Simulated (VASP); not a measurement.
# Si (Fd-3m) in VASP: further runs, part 2 of 2

VASP 6.6.1. Earlier steps stand in the parts before.

## 5. Relaxation of cell and atoms, PBEsol

Input file INCAR:

```
SYSTEM = Si
PREC = Accurate ; ENCUT = 600
EDIFF = 1E-7 ; ISMEAR = 0
SIGMA = 0.02 ; LREAL = .FALSE.
LASPH = .TRUE. ; NELM = 60
ALGO = Normal ; ISIF = 3
LWAVE = .FALSE. ; LCHARG = .FALSE.
GGA = PS ; IBRION = 2
NSW = 80 ; EDIFFG = -0.01
```

Input file KPOINTS:

```
regular mesh
0
G
  8 8 8
  0 0 0
```

Input file POSCAR:

```
Si
1.0
    0.0000000000      2.8154674367      2.8154674367
    2.8154674367      0.0000000000      2.8154674367
    2.8154674367      2.8154674367      0.0000000000
Si
2
Direct
    0.0000000000      0.0000000000      0.0000000000
    0.2500000000      0.2500000000      0.2500000000
```

Potentials or basis: VASP PAW PBE potentials, release 64 (Si).

On the command line:

```sh
$ cat potpaw_PBE.64/Si/POTCAR > POTCAR
$ mpirun -np 1 vasp_std > vasp.out
```

OUTCAR:

```text
SYSTEM = Si
   PREC = Accurate
   ENCUT = 600
   EDIFF = 1E-7
   ISMEAR = 0
   LREAL = .FALSE.
   LASPH = .TRUE.
   NELM = 60
   ISIF = 3
   GGA = PS
   IBRION = 2
   NSW = 80
   EDIFFG = -0.01

 ion  position               nearest neighbor table
   1  0.000  0.000  0.000-   2 2.44   2 2.44   2 2.44   2 2.44
   2  0.250  0.250  0.250-   1 2.44   1 2.44   1 2.44   1 2.44

  LATTYP: Found a face centered cubic cell.
 ALAT       =     5.6309348734

  Lattice vectors:

 A1 = (   0.0000000000,   2.8154674367,   2.8154674367)
 A2 = (   2.8154674367,   0.0000000000,   2.8154674367)
 A3 = (   2.8154674367,   2.8154674367,   0.0000000000)

Analysis of symmetry for initial positions (statically):
=====================================================================
 Subroutine PRICEL returns:
 Original cell was already a primitive cell.

 Routine SETGRP: Setting up the symmetry group for a
 face centered cubic supercell.

 Subroutine GETGRP returns: Found 48 space group operations
 (whereof 24 operations were pure point group operations)
 out of a pool of 48 trial point group operations.

The static configuration has the point symmetry T_d .
 The point group associated with its full space group is O_h .

[... 170 lines left out ...]
  Total       -2.1976551     -2.1976551     -2.1976551     -0.0000000      0.0000000      0.0000000
  in kB      -78.8839386    -78.8839386    -78.8839386     -0.0000000      0.0000000      0.0000000
  external PRESSURE =     -78.8839386 kB  Pullay stress =       0.0000000 kB
[... 59 lines left out ...]
--------------------------------------- Ionic step        3  -------------------------------------------

 number of electron       7.9999999 magnetization

 Free energy of the ion-electron system (eV)
  ---------------------------------------------------
  ext. energy  EPLUGINS =         0.00000000
  ---------------------------------------------------
  free energy    TOTEN  =       -11.48917089 eV

  energy without entropy =      -11.48917089  energy(sigma->0) =      -11.48917089

 E-fermi :   5.8530     XC(G=0):  -9.5407

 val. band max:        5.7599294179   @ k =   0.0000   0.0000   0.0000
 cond. band min:       6.2676332861   @ k =   0.3750   0.3750   0.0000
 fundamental gap:      0.5077038682
 Fermi energy:         5.8530268055

 k-point     1 :       0.0000    0.0000    0.0000
  band No.  band energies     occupation
      1      -6.2091      2.00000
      2       5.7599      2.00000
      3       5.7599      2.00000
      4       5.7599      2.00000
      5       8.2752      0.00000
      6       8.2752      0.00000
      7       8.2752      0.00000
      8       9.0484      0.00000
[... 243 lines left out ...]
 k-point    24 :      -0.3750    0.2500    0.1250
  band No.  band energies     occupation
      1      -3.3286      2.00000
      2      -1.0455      2.00000
      3       2.2790      2.00000
      4       3.5821      2.00000
      5       8.7537      0.00000
      6       8.7981      0.00000
      7      11.6109      0.00000
      8      12.7885      0.00000

 [... further k-points ...]

------------------------ aborting loop because EDIFF is reached ----------------------------------------

  FORCE on cell =-STRESS in cart. coord.  units (eV):
  Direction    XX          YY          ZZ          XY          YZ          ZX
  --------------------------------------------------------------------------------------
  -------------------------------------------------------------------------------------
  Total       -0.0055199     -0.0055199     -0.0055199      0.0000000      0.0000000      0.0000000
  in kB       -0.2201742     -0.2201742     -0.2201742      0.0000000      0.0000000      0.0000000
  external PRESSURE =      -0.2201742 kB  Pullay stress =       0.0000000 kB
[... 17 lines left out ...]
  FREE ENERGIE OF THE ION-ELECTRON SYSTEM (eV)
  ---------------------------------------------------
  free  energy   TOTEN  =       -11.4891708923 eV

  energy  without entropy=      -11.4891708923  energy(sigma->0) =      -11.48917089

 reached required accuracy - stopping structural energy minimisation
```

OSZICAR:

```text
N       E                     dE             d eps       ncg     rms          rms(c)
DAV:   1     0.638584147816E+01    0.63858E+01   -0.34016E+03   464   0.858E+02
DAV:   2    -0.112501479234E+02   -0.17636E+02   -0.16994E+02   704   0.830E+01
DAV:   3    -0.115319759312E+02   -0.28183E+00   -0.28183E+00   592   0.123E+01
[... 23 lines left out ...]
DAV:   3    -0.114892082476E+02    0.65975E-02   -0.15161E-02   528   0.623E-01    0.143E-01
DAV:   4    -0.114892042888E+02    0.39588E-05   -0.14752E-04   600   0.110E-01    0.125E-01
DAV:   5    -0.114891705224E+02    0.33766E-04   -0.16800E-05   520   0.317E-02    0.197E-02
DAV:   6    -0.114891708317E+02   -0.30932E-06   -0.30652E-07   640   0.515E-03    0.862E-03
DAV:   7    -0.114891708923E+02   -0.60565E-07   -0.13346E-07   472   0.309E-03
   3 F= -.11489171E+02 E0= -.11489171E+02  d E =-.121249E+00
```

It took 21 s on 1 thread of Intel Xeon Platinum 8488C (Sapphire Rapids), shared host; peak memory 0.17 GiB.

Results:

```yaml
Free_energy: -11.4892 eV
Relaxed_volume: 20.08 Å³/atom
Relaxed_cell: a = 3.844 Å, b = 3.844 Å, c = 3.844 Å, α = 60.00°, β = 60.00°, γ = 60.00°
Space_group_after_relaxing_to_0.05_Å: Fd-3m (No. 227)
Energy_gained_by_relaxing: 60.6 meV/atom
Ionic_steps: 3
Pressure_after_relaxing: 0.0 GPa
Band_gap_on_the_k_mesh: 0.51 eV, indirect (least direct gap 2.52 eV)
```

The path:
```csv
step,energy change (eV),largest force (eV/Å),pressure (GPa),volume (Å³)
1,0.0000,0.0000,-7.89,44.64
2,-0.0804,0.0000,6.12,37.91
3,-0.1212,0.0000,-0.02,40.17
```

Final structure:
```
Si
1.0
     0.00000    2.71820    2.71820
     2.71820    0.00000    2.71820
     2.71820    2.71820    0.00000
Si
2
Direct
  0.00000 0.00000 0.00000
  0.25000 0.25000 0.25000
```

Levels at points of the mesh, in eV from the valence-band top:
```tsv
k point	band 2	band 3	band 4	band 5	band 6	band 7
(0.00, 0.00, 0.00)	0.00	0.00	0.00	2.52	2.52	2.52
(0.50, 0.00, 0.00)	-7.00	-1.20	-1.20	1.45	3.27	3.27
(0.50, 0.50, 0.00)	-7.82	-2.87	-2.87	0.59	0.59	10.04
```

Caveat: the PAW data sets were made with another functional, which shifts forces and pressure a little. A k mesh can miss the band edges.

## 6. Relaxation of cell and atoms, PBEsol

This run uses another cell than the first one, of 20.06 Å³/atom, 0.899 times its volume.

Input file INCAR:

```
PREC = Accurate ; ENCUT = 600
EDIFF = 1E-7 ; ISMEAR = 0
SIGMA = 0.02 ; LREAL = F
LASPH = T ; NELM = 60
ALGO = Normal ; ISIF = 3
LWAVE = F ; LCHARG = F
GGA = PS ; IBRION = 2
NSW = 80 ; EDIFFG = -0.01
```

Input file KPOINTS:

```
regular mesh
0
Gamma
  12 12 12
```

Input file POSCAR:

```
Si
1.0
    0.0000000000      2.7170849197      2.7170849197
    2.7170849197      0.0000000000      2.7170849197
    2.7170849197      2.7170849197      0.0000000000
Si
2
Direct
    0.0000000000      0.0000000000      0.0000000000
    0.2500000000      0.2500000000      0.2500000000
```

Potentials or basis: VASP PAW PBE potentials, release 64 (Si).

On the command line:

```sh
$ cat potpaw_PBE.64/Si/POTCAR > POTCAR
$ mpirun -np 1 vasp_std > vasp.out
```

OUTCAR:

```text
PREC = Accurate
   ENCUT = 600
   EDIFF = 1E-7
   ISMEAR = 0
   LREAL = F
   LASPH = T
   NELM = 60
   ISIF = 3
   GGA = PS
   IBRION = 2
   NSW = 80
   EDIFFG = -0.01

 ion  position               nearest neighbor table
   1  0.000  0.000  0.000-   2 2.35   2 2.35   2 2.35   2 2.35
   2  0.250  0.250  0.250-   1 2.35   1 2.35   1 2.35   1 2.35

  LATTYP: Found a face centered cubic cell.
 ALAT       =     5.4341698394

  Lattice vectors:

 A1 = (   0.0000000000,   2.7170849197,   2.7170849197)
 A2 = (   2.7170849197,   0.0000000000,   2.7170849197)
 A3 = (   2.7170849197,   2.7170849197,   0.0000000000)

Analysis of symmetry for initial positions (statically):
=====================================================================
 Subroutine PRICEL returns:
 Original cell was already a primitive cell.

 Routine SETGRP: Setting up the symmetry group for a
 face centered cubic supercell.

 Subroutine GETGRP returns: Found 48 space group operations
 (whereof 24 operations were pure point group operations)
 out of a pool of 48 trial point group operations.

The static configuration has the point symmetry T_d .
[... 218 lines left out ...]
  band No.  band energies     occupation
      1      -6.2115      2.00000
      2       5.7552      2.00000
      3       5.7552      2.00000
      4       5.7552      2.00000
      5       8.2712      0.00000
      6       8.2712      0.00000
      7       8.2712      0.00000
      8       9.0404      0.00000
[... 243 lines left out ...]
 k-point    24 :      -0.4167    0.1667    0.0000
  band No.  band energies     occupation
      1      -3.5973      2.00000
      2      -1.0324      2.00000
      3       2.7385      2.00000
      4       4.1566      2.00000
      5       7.8538      0.00000
      6       9.7453      0.00000
      7      10.0895      0.00000
      8      13.6357      0.00000

 [... further k-points ...]

------------------------ aborting loop because EDIFF is reached ----------------------------------------

  FORCE on cell =-STRESS in cart. coord.  units (eV):
  Direction    XX          YY          ZZ          XY          YZ          ZX
  --------------------------------------------------------------------------------------
  -------------------------------------------------------------------------------------
  Total       -0.0144182     -0.0144182     -0.0144182     -0.0000000      0.0000000     -0.0000000
  in kB       -0.5749428     -0.5749428     -0.5749428     -0.0000000      0.0000000     -0.0000000
  external PRESSURE =      -0.5749428 kB  Pullay stress =       0.0000000 kB

 VOLUME and BASIS-vectors are now :
 -----------------------------------------------------------------------------
  energy-cutoff  :      600.00
  volume of cell :       40.18
      direct lattice vectors                 reciprocal lattice vectors
    -0.000000000  2.718454834  2.718454834    -0.183928014  0.183928014  0.183928014
     2.718454834  0.000000000  2.718454834     0.183928014 -0.183928014  0.183928014
     2.718454834  2.718454834 -0.000000000     0.183928014  0.183928014 -0.183928014

 POSITION                                       TOTAL-FORCE (eV/Angst)
 -----------------------------------------------------------------------------------
      2.71845      0.00000      2.71845        -0.000000     -0.000000     -0.000000
      1.35923      1.35923      1.35923         0.000000      0.000000      0.000000
 -----------------------------------------------------------------------------------
    total drift:                               -0.000000      0.000000      0.000000

  FREE ENERGIE OF THE ION-ELECTRON SYSTEM (eV)
  ---------------------------------------------------
  free  energy   TOTEN  =       -11.4932070145 eV

  energy  without entropy=      -11.4932070145  energy(sigma->0) =      -11.49320701

 reached required accuracy - stopping structural energy minimisation
```

OSZICAR:

```text
N       E                     dE             d eps       ncg     rms          rms(c)
DAV:   1     0.781941510615E+01    0.78194E+01   -0.36157E+03  1152   0.877E+02
DAV:   2    -0.114169682589E+02   -0.19236E+02   -0.18359E+02  1688   0.856E+01
DAV:   3    -0.117140098152E+02   -0.29704E+00   -0.29704E+00  1544   0.131E+01
DAV:   4    -0.117152393501E+02   -0.12295E-02   -0.12295E-02  1832   0.874E-01
DAV:   5    -0.117152411540E+02   -0.18039E-05   -0.18039E-05  1520   0.268E-02    0.495E+00
DAV:   6    -0.115622774753E+02    0.15296E+00   -0.97164E-02  1464   0.158E+00    0.297E+00
DAV:   7    -0.114926919499E+02    0.69586E-01   -0.16969E-01  1368   0.218E+00    0.189E-01
DAV:   8    -0.114931411869E+02   -0.44924E-03   -0.43698E-03  1384   0.506E-01    0.724E-02
DAV:   9    -0.114931926387E+02   -0.51452E-04   -0.79974E-05  1760   0.746E-02    0.514E-02
DAV:  10    -0.114932034946E+02   -0.10856E-04   -0.11526E-05  1344   0.250E-02    0.104E-02
DAV:  11    -0.114932032192E+02    0.27541E-06   -0.21162E-07  1768   0.327E-03    0.176E-03
DAV:  12    -0.114932032251E+02   -0.59207E-08   -0.13039E-07  1304   0.292E-03
   1 F= -.11493203E+02 E0= -.11493203E+02  d E =-.114932E+02
       N       E                     dE             d eps       ncg     rms          rms(c)
DAV:   1    -0.114932220443E+02   -0.18825E-04   -0.50630E-04  1400   0.129E-01    0.212E-02
DAV:   2    -0.114932123660E+02    0.96783E-05   -0.85547E-06  1520   0.197E-02    0.127E-02
DAV:   3    -0.114932070846E+02    0.52814E-05   -0.10413E-05  1456   0.163E-02    0.393E-03
DAV:   4    -0.114932070145E+02    0.70067E-07   -0.89654E-08  1144   0.278E-03
   2 F= -.11493207E+02 E0= -.11493207E+02  d E =-.378944E-05
```

CONTCAR:

```text
Si
   1.00000000000000
    -0.0000000000000000    2.7184548336333516    2.7184548336333516
     2.7184548336333516    0.0000000000000000    2.7184548336333516
     2.7184548336333516    2.7184548336333516   -0.0000000000000000
  Si
     2
Direct
     0.0000000000000000    1.0000000000000000    0.0000000000000000
     0.2500000000000000    0.2500000000000000    0.2500000000000000

  0.00000000E+00  0.00000000E+00  0.00000000E+00
  0.00000000E+00  0.00000000E+00  0.00000000E+00
```

Wall time 25 s (1 thread of Intel Xeon Platinum 8488C (Sapphire Rapids), shared host); peak memory 0.17 GiB.

What came out:

| Item | Value |
| --- | --- |
| Free energy | -11.4932 eV |
| Relaxed volume | 20.09 Å³/atom |
| Relaxed cell | a = 3.844 Å, b = 3.844 Å, c = 3.844 Å, α = 60.00°, β = 60.00°, γ = 60.00° |
| Space group after relaxing (to 0.05 Å) | Fd-3m (No. 227) |
| Energy gained by relaxing | 0.0 meV/atom |
| Ionic steps | 2 |
| Pressure after relaxing | -0.1 GPa |
| Band gap on the k mesh | 0.46 eV, indirect (least direct gap 2.52 eV) |

Final structure:
```xyz
2
Lattice="0.0000 2.7185 2.7185 2.7185 0.0000 2.7185 2.7185 2.7185 0.0000" Properties=species:S:1:pos:R:3 pbc="T T T"
Si    2.7185    0.0000    2.7185
Si    1.3592    1.3592    1.3592
```

Levels at points of the mesh, in eV from the valence-band top:
```
           k point  band 1  band 2  band 3  band 4  band 5  band 6  band 7  band 8
(0.00, 0.00, 0.00)  -11.97    0.00    0.00    0.00    2.52    2.52    2.52    3.29
(0.50, 0.00, 0.00)   -9.63   -7.00   -1.20   -1.20    1.45    3.27    3.27    7.51
(0.50, 0.50, 0.00)   -7.82   -7.82   -2.87   -2.87    0.60    0.60   10.04   10.04
```

Caveat: the PAW data sets were made with another functional, which shifts forces and pressure a little. A k mesh can miss the band edges.

## 7. Summary

| task | cell | k mesh | cutoff (eV) | smearing | gap on the mesh (eV) | pressure (GPa) | relaxed volume (Å³/atom) |
| --- | --- | --- | --- | --- | --- | --- | --- |
| single point | a = 3.982 Å, angles 60.0°, 2 atoms | 6 × 6 × 6 | 520 | gaussian 0.1 eV | 0.76 | -7.9 | - |
| single point | a = 3.843 Å, angles 60.0°, 2 atoms | 8 × 8 × 8 | 520 | gaussian 0.02 eV | 0.51 | 0.1 | - |
| single point | a = 3.843 Å, angles 60.0°, 2 atoms | 12 × 12 × 12 | 520 | gaussian 0.02 eV | 0.46 | 0.1 | - |
| relaxation of cell and atoms | relaxed from a = 3.982 Å, angles 60.0°, 2 atoms | 8 × 8 × 8 | 600 | gaussian 0.02 eV | 0.51 | 0.0 | 20.08 |
| relaxation of cell and atoms | relaxed from a = 3.843 Å, angles 60.0°, 2 atoms | 12 × 12 × 12 | 600 | gaussian 0.02 eV | 0.46 | -0.1 | 20.09 |

Alike in all rows: level PBEsol; potentials or basis VASP PAW PBE potentials, release 64 (Si); no spin polarisation.

Caveats: the PAW data sets were made with another functional, which shifts forces and pressure a little.

Absolute energies hang on the potentials; compare differences alone.
